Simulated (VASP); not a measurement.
# Ni (Im-3m) in VASP: further runs

Ni is run at these levels: r2SCAN; tasks: single point.

Program: VASP 6.6.1. These are calculated values, not measurements. Logs are shortened: lines on timing, memory, paths and dates and some standing lists are left out, and cuts for length are marked.

**1. The cell of the first run**

Symmetry: Im-3m, No. 229, cubic system. The conventional cell has a = 2.756 Å, b = 2.756 Å, c = 2.756 Å, α = 90.00°, β = 90.00°, γ = 90.00°. Ni (site symmetry m-3m) has 14 Ni at 2.39 to 2.76 Å within 3.2 Å.

**2. Single point, r2SCAN**

POSCAR

```
Ni
1.0
   -1.3779765466      1.3779765466      1.3779765466
    1.3779765466     -1.3779765466      1.3779765466
    1.3779765466      1.3779765466     -1.3779765466
Ni
1
Direct
    0.0000000000      0.0000000000      0.0000000000
```

INCAR.step1

```
SYSTEM = Ni
PREC     = Accurate       ! precision mode
ENCUT    = 520            ! plane-wave cutoff, eV
ISMEAR   = -1             ! smearing method
SIGMA    = 0.1            ! smearing width, eV
LREAL    = .FALSE.        ! projectors in reciprocal space
LASPH    = .TRUE.         ! aspherical terms in the spheres
NELM     = 80             ! most SCF steps
NBANDS   = 11             ! bands
GGA      = PE             ! functional
ALGO     = Normal         ! electronic algorithm
EDIFF    = 1E-4           ! SCF threshold, eV
LWAVE    = .TRUE.         ! write WAVECAR
LCHARG   = .FALSE.        ! write CHGCAR
```

INCAR.step2

```
SYSTEM = Ni
PREC     = Accurate       ! precision mode
ENCUT    = 520            ! plane-wave cutoff, eV
EDIFF    = 1E-7           ! SCF threshold, eV
ISMEAR   = -1             ! smearing method
SIGMA    = 0.1            ! smearing width, eV
LREAL    = .FALSE.        ! projectors in reciprocal space
LASPH    = .TRUE.         ! aspherical terms in the spheres
NELM     = 80             ! most SCF steps
ALGO     = Normal         ! electronic algorithm
ISIF     = 2              ! what is computed and relaxed
LWAVE    = .FALSE.        ! write WAVECAR
LCHARG   = .FALSE.        ! write CHGCAR
METAGGA  = R2SCAN         ! meta-GGA
LMIXTAU  = .TRUE.       
NBANDS   = 11             ! bands
ISTART   = 1
```

KPOINTS

```
Automatic mesh
0
G
  16 16 16
  0 0 0
```

Potentials or basis: VASP PAW PBE potentials, release 64 (Ni).

The run is started by

```
$ cat potpaw_PBE.64/Ni/POTCAR > POTCAR
$ cp INCAR.step1 INCAR
$ mpirun -np 1 vasp_std > vasp.out
$ cp INCAR.step2 INCAR
$ mpirun -np 1 vasp_std > vasp.out
```

OUTCAR:

```text
SYSTEM = Ni
   PREC = Accurate
   ENCUT = 520
   EDIFF = 1E-7
   ISMEAR = -1
   LREAL = .FALSE.
   LASPH = .TRUE.
   NELM = 80
   ISIF = 2
   METAGGA = R2SCAN
   ISTART = 1

 ion  position               nearest neighbor table
   1  0.000  0.000  0.000-

  LATTYP: Found a body centered cubic cell.
 ALAT       =     2.7559530932

  Lattice vectors:

 A1 = (  -1.3779765466,   1.3779765466,   1.3779765466)
 A2 = (   1.3779765466,  -1.3779765466,   1.3779765466)
 A3 = (   1.3779765466,   1.3779765466,  -1.3779765466)

Analysis of symmetry for initial positions (statically):
=====================================================================
 Subroutine PRICEL returns:
 Original cell was already a primitive cell.

 Routine SETGRP: Setting up the symmetry group for a
 body centered cubic supercell.

 Subroutine GETGRP returns: Found 48 space group operations
 (whereof 48 operations were pure point group operations)
 out of a pool of 48 trial point group operations.

The static configuration has the point symmetry O_h .

Analysis of symmetry for dynamics (positions and initial velocities):
=====================================================================
 Subroutine PRICEL returns:
 Original cell was already a primitive cell.

 Routine SETGRP: Setting up the symmetry group for a
 body centered cubic supercell.

 Subroutine GETGRP returns: Found 48 space group operations
 (whereof 48 operations were pure point group operations)
 out of a pool of 48 trial point group operations.

The dynamic configuration has the point symmetry O_h .

 Subroutine INISYM returns: Found 48 space group operations
 (whereof 48 operations are pure point group operations),
 and found     1 'primitive' translations

----------------------------------------------------------------------------------------

                                     Primitive cell

  volume of cell :      10.4661

  direct lattice vectors                    reciprocal lattice vectors
    -1.377976547  1.377976547  1.377976547     0.000000000  0.362850878  0.362850878
     1.377976547 -1.377976547  1.377976547     0.362850878  0.000000000  0.362850878
     1.377976547  1.377976547 -1.377976547     0.362850878  0.362850878  0.000000000

  length of vectors
     2.386725390  2.386725390  2.386725390     0.513148633  0.513148633  0.513148633

  position of ions in fractional coordinates (direct lattice)
     0.000000000  0.000000000  0.000000000

  ion indices of the primitive-cell ions
   primitive index   ion index
                 1           1

----------------------------------------------------------------------------------------

 KPOINTS: Automatic mesh

Automatic generation of k-mesh.
 Grid dimensions read from file:
 generate k-points for:   16   16   16

 Generating k-lattice:

  Cartesian coordinates                     Fractional coordinates (reciprocal lattice)
     0.000000000  0.022678180  0.022678180     0.062500000  0.000000000  0.000000000
     0.022678180  0.000000000  0.022678180     0.000000000  0.062500000  0.000000000
     0.022678180  0.022678180  0.000000000     0.000000000  0.000000000  0.062500000

  Length of vectors
     0.032071790  0.032071790  0.032071790

  Shift w.r.t. Gamma in fractional coordinates (k-lattice)
     0.000000000  0.000000000  0.000000000

 Subroutine IBZKPT returns following result:
 ===========================================

 Found    145 irreducible k-points:

 Following reciprocal coordinates:
            Coordinates               Weight
  0.000000  0.000000  0.000000      1.000000
  0.062500  0.000000  0.000000     12.000000
  0.125000  0.000000  0.000000     12.000000
  0.187500  0.000000  0.000000     12.000000
  0.250000  0.000000  0.000000     12.000000
  0.312500  0.000000  0.000000     12.000000
[... 16 lines left out ...]
  0.187500  0.187500  0.000000     24.000000
  0.250000  0.187500  0.000000     48.000000
 [... further k-points ...]
   k-points           NKPTS =    145   k-points in BZ     NKDIM =    145   number of bands    NBANDS=     11
   number of dos      NEDOS =    301   number of ions     NIONS =      1
   total plane-waves  NPLWV =   5832
   dimension x,y,z NGX =    18 NGY =   18 NGZ =   18
   dimension x,y,z NGXF=    36 NGYF=   36 NGZF=   36
   ions per type =               1
   NGX,Y,Z   is equivalent  to a cutoff of  12.54, 12.54, 12.54 a.u.
   NGXF,Y,Z  is equivalent  to a cutoff of  25.08, 25.08, 25.08 a.u.
 SYSTEM =  Ni
   PREC   = accura    normal or accurate (medium, high low for compatibility)
   ISTART =      1    job   : 0-new  1-cont  2-samecut
   ICHARG =      0    charge: 1-file 2-atom 10-const
   ISPIN  =      1    spin polarized calculation?
   LNONCOLLINEAR =      F non collinear calculations
   LSORBIT =      F    spin-orbit coupling
   LASPH  =      T    aspherical Exc in radial PAW
   ENCUT  =  520.0 eV  38.22 Ry    6.18 a.u.   4.44  4.44  4.44*2*pi/ulx,y,z
   NELM   =     80;   NELMIN=  2; NELMDL=  0     # of ELM steps
   EDIFF  = 0.1E-06   stopping-criterion for ELM
   LREAL  =      F    real-space projection
   EDIFFG = 0.1E-05   stopping-criterion for IOM
   NSW    =      0    number of steps for IOM
   IBRION =     -1    ionic relax: 0-MD 1-quasi-New 2-CG
   NFREE  =      0    steps in history (QN), initial steepest desc. (CG)
   ISIF   =      2    stress and relaxation
   ISYM   =      2    0-nonsym 1-usesym 2-fastsym
   POTIM  = 0.5000    time-step for ionic-motion
   TEBEG  =    0.0;   TEEND  =   0.0 temperature during run
   PSTRESS=    0.0 pullay stress
   NELECT =      10.0000    total number of electrons
   NUPDOWN=      -1.0000    fix difference up-down
   EMIN   =  10.00;   EMAX   =-10.00  energy-range for DOS
   EFERMI =   0.00;   METHOD = LEGACY
   ISMEAR =    -1;   SIGMA  =   0.10  broadening in eV -4-tet -1-fermi 0-gaus
   EFERMI_NEDOS =   21; number of points for ismear=-14 and -15
   IALGO  =     38    algorithm
   IMIX   =      4    mixing-type and parameters
     AMIX     =   0.40;   BMIX     =  1.00
     AMIX_MAG =   1.60;   BMIX_MAG =  1.00
  volume/ion in A,a.u.               =      10.47        70.63
  Fermi-wavevector in a.u.,A,eV,Ry     =   1.612426  3.047042 35.374007  2.599916
  Thomas-Fermi vector in A             =   2.707658
   LORBIT       =      0    0 simple, 1 ext, 2 COOP (PROOUT), +10 PAW based schemes
   METAGGA = R2SCAN    functional components
   LHFCALC =     F    Hartree Fock is set to
   AEXX    =    0.0000 exact exchange contribution
   IVDW    =     0    specifies the selected vdW correction
   LEPSILON=     F    determine dielectric tensor
   LRPA    =     F    only Hartree local field effects (RPA)
 non-spin polarized calculation
  energy-cutoff  :      520.00
  volume of cell :       10.47
 maximum number of plane-waves:       321
 NGX is ok and might be reduce to    18
   NGX =  9   NGY =  9   NGZ =  9

 number of electron      10.0000010 magnetization

 Free energy of the ion-electron system (eV)
  ---------------------------------------------------
  ext. energy  EPLUGINS =         0.00000000
  ---------------------------------------------------
  free energy    TOTEN  =       -11.80563680 eV

  energy without entropy =      -11.74502695  energy(sigma->0) =      -11.77533188

 E-fermi :   9.5213     XC(G=0): -14.6168

 val. band max:        9.5164172659   @ k =  -0.3750   0.4375   0.2500
 cond. band min:       9.5253511028   @ k =  -0.3750   0.5000   0.1875
 fundamental gap:      0.0089338369
 Fermi energy:         9.5213363371

 k-point     1 :       0.0000    0.0000    0.0000
  band No.  band energies     occupation
      1       0.0981      2.00000
      2       7.4940      2.00000
      3       7.4940      2.00000
      4       7.4940      2.00000
      5       8.8252      1.99811
      6       8.8252      1.99811
      7      37.5433      0.00000
      8      37.5433      0.00000
      9      37.5433      0.00000
     10      42.8522      0.00000
     11      42.8522      0.00000

 k-point     2 :       0.0625    0.0000    0.0000
  band No.  band energies     occupation
      1       0.2712      2.00000
      2       7.4524      2.00000
      3       7.4898      2.00000
      4       7.5746      2.00000
      5       8.7839      1.99875
      6       8.8285      1.99804
      7      36.1565      0.00000
      8      37.2214      0.00000
      9      37.3158      0.00000
     10      41.8815      0.00000
     11      42.1648      0.00000

 k-point     3 :       0.1250    0.0000    0.0000
  band No.  band energies     occupation
      1       0.7806      2.00000
      2       7.3347      2.00000
      3       7.4631      2.00000
      4       7.8086      2.00000
      5       8.6911      1.99950
      6       8.8392      1.99782
      7      33.2017      0.00000
      8      36.1278      0.00000
      9      36.7942      0.00000
     10      39.7070      0.00000
     11      40.7948      0.00000

 k-point     4 :       0.1875    0.0000    0.0000
  band No.  band energies     occupation
      1       1.5918      2.00000
      2       7.1615      2.00000
      3       7.3913      2.00000
      4       8.1721      2.00000
      5       8.6209      1.99975
      6       8.8592      1.99734
      7      29.8087      0.00000
      8      34.5749      0.00000
      9      36.2182      0.00000
     10      37.4559      0.00000
     11      39.8419      0.00000

 k-point     5 :       0.2500    0.0000    0.0000
  band No.  band energies     occupation
      1       2.6233      2.00000
      2       6.9616      2.00000
      3       7.3177      2.00000
      4       8.6242      1.99975
      5       8.6255      1.99974
      6       8.8889      1.99642
      7      26.3902      0.00000
      8      33.0326      0.00000
      9      35.4476      0.00000
     10      35.7117      0.00000
     11      39.2721      0.00000
[... 211 lines left out ...]
 k-point    21 :       0.3750    0.1250    0.0000
  band No.  band energies     occupation
      1       5.0631      2.00000
      2       6.5299      2.00000
      3       7.8461      2.00000
      4       8.7717      1.99889
      5       9.2321      1.89494
      6      11.2804      0.00000
      7      18.0635      0.00000
      8      26.4790      0.00000
      9      30.7467      0.00000
     10      36.9352      0.00000
     11      42.5777      0.00000

 k-point    22 :       0.4375    0.1250    0.0000
  band No.  band energies     occupation
      1       5.1100      2.00000
      2       6.4991      2.00000
      3       8.0336      2.00000
      4       8.7840      1.99875
      5       9.3183      1.76785
      6      11.8732      0.00000
      7      16.9473      0.00000
      8      26.2917      0.00000
      9      30.5231      0.00000
     10      36.8831      0.00000
     11      42.5833      0.00000

 k-point    23 :       0.1875    0.1875    0.0000
  band No.  band energies     occupation
      1       4.0405      2.00000
      2       6.7953      2.00000
      3       6.9506      2.00000
      4       8.5466      1.99988
      5       9.0238      1.98628
      6       9.6551      0.41592
      7      25.0976      0.00000
      8      26.0717      0.00000
      9      32.5015      0.00000
     10      37.9809      0.00000
     11      41.6372      0.00000

 k-point    24 :       0.2500    0.1875    0.0000
  band No.  band energies     occupation
      1       4.9047      2.00000
      2       6.6225      2.00000
      3       6.9842      2.00000
      4       8.6257      1.99974
      5       9.0823      1.97551
      6      10.5146      0.00010
      7      22.3229      0.00000
      8      24.6965      0.00000
      9      31.4758      0.00000
     10      38.0943      0.00000
     11      42.1731      0.00000

 [... further k-points ...]
[... 5 lines left out ...]
  --------------------------------------------------------------------------------------
  -------------------------------------------------------------------------------------
  Total        0.0370087      0.0370087      0.0370087     -0.0000000      0.0000000     -0.0000000
  in kB        5.6653771      5.6653771      5.6653771     -0.0000000      0.0000000     -0.0000000
  external PRESSURE =       5.6653771 kB  Pullay stress =       0.0000000 kB

 VOLUME and BASIS-vectors are now :
 -----------------------------------------------------------------------------
  energy-cutoff  :      520.00
  volume of cell :       10.47
      direct lattice vectors                 reciprocal lattice vectors
    -1.377976547  1.377976547  1.377976547     0.000000000  0.362850878  0.362850878
     1.377976547 -1.377976547  1.377976547     0.362850878  0.000000000  0.362850878
     1.377976547  1.377976547 -1.377976547     0.362850878  0.362850878  0.000000000

 POSITION                                       TOTAL-FORCE (eV/Angst)
 -----------------------------------------------------------------------------------
      0.00000      0.00000      0.00000         0.000000     -0.000000     -0.000000
 -----------------------------------------------------------------------------------
    total drift:                                0.000000     -0.000000      0.000000

  FREE ENERGIE OF THE ION-ELECTRON SYSTEM (eV)
  ---------------------------------------------------
  free  energy   TOTEN  =       -11.8056368028 eV

  energy  without entropy=      -11.7450269528  energy(sigma->0) =      -11.77533188
```

Run time: 2 min. Hardware: 1 thread of AMD EPYC 7R43 (Zen 3), shared host; peak memory 0.1 GiB.

Results:

```
Free energy            : -11.8056 eV
Pressure               : 0.6 GPa
Band gap on the k mesh : zero (band 5 reaches 9.95 eV, above the bottom of band 6 at 8.76 eV)
```

Caveat: the PAW data sets were made with another functional, which shifts forces and pressure a little; the run has no spin polarisation. Spin polarisation is off, so any magnetic state and its effect on volume and gap are missing.

**3. Single point, r2SCAN (volume scaled by 0.88)**

POSCAR

```
Ni
1.0
   -1.3204928376      1.3204928376      1.3204928376
    1.3204928376     -1.3204928376      1.3204928376
    1.3204928376      1.3204928376     -1.3204928376
Ni
1
Direct
    0.0000000000      0.0000000000      0.0000000000
```

INCAR.step1

```
PREC     = Accurate       # precision mode
ENCUT    = 520            # plane-wave cutoff, eV
ISMEAR   = -1             # smearing method
SIGMA    = 0.1            # smearing width, eV
LREAL    = False          # projectors in reciprocal space
LASPH    = True           # aspherical terms in the spheres
NELM     = 80             # most SCF steps
NBANDS   = 11             # bands
GGA      = PE             # functional
ALGO     = Normal         # electronic algorithm
EDIFF    = 1E-4           # SCF threshold, eV
LWAVE    = True           # write WAVECAR
LCHARG   = False          # write CHGCAR
```

INCAR.step2

```
PREC     = Accurate       # precision mode
ENCUT    = 520            # plane-wave cutoff, eV
EDIFF    = 1E-6           # SCF threshold, eV
ISMEAR   = -1             # smearing method
SIGMA    = 0.1            # smearing width, eV
LREAL    = False          # projectors in reciprocal space
LASPH    = True           # aspherical terms in the spheres
NELM     = 80             # most SCF steps
ALGO     = Normal         # electronic algorithm
ISIF     = 2              # what is computed and relaxed
LWAVE    = False          # write WAVECAR
LCHARG   = True           # write CHGCAR
METAGGA  = R2SCAN         # meta-GGA
LMIXTAU  = True         
LELF     = True           # ELF
LVHAR    = True         
NBANDS   = 11             # bands
ISTART   = 1
```

KPOINTS

```
Automatic mesh
0
Gamma
  18 18 18
```

Potentials or basis: VASP PAW PBE potentials, release 64 (Ni).

The run is started by

```
$ cat potpaw_PBE.64/Ni/POTCAR > POTCAR
$ cp INCAR.step1 INCAR
$ mpirun -np 1 vasp_std > vasp.out
$ cp INCAR.step2 INCAR
$ mpirun -np 1 vasp_std > vasp.out
```

It took 1.7 min on 1 thread of AMD EPYC 7R43 (Zen 3), shared host; peak memory 0.1 GiB.

It converged, with:

```
Free energy            : -11.6682 eV
Pressure               : 39.4 GPa
Band gap on the k mesh : zero (band 5 reaches 12.07 eV, above the bottom of band 6 at 10.63 eV)
```

Levels at points of the mesh, in eV from the Fermi level:
```tsv
k point	band 1	band 2	band 3	band 4	band 5	band 6	band 7	band 8	band 9	band 10
(0.00, 0.00, 0.00)	-10.41	-2.44	-2.44	-2.44	-0.83	-0.83	29.39	29.39	29.39	35.71
(0.50, 0.00, 0.00)	-5.60	-3.70	-0.84	-0.61	0.10	0.54	8.41	21.56	23.92	27.37
(0.50, 0.50, 0.50)	-5.30	-5.30	0.24	0.24	0.24	11.53	11.53	11.53	17.93	17.93
```

Caveat: the PAW data sets were made with another functional, which shifts forces and pressure a little; the run has no spin polarisation. Spin polarisation is off, so any magnetic state and its effect on volume and gap are missing.
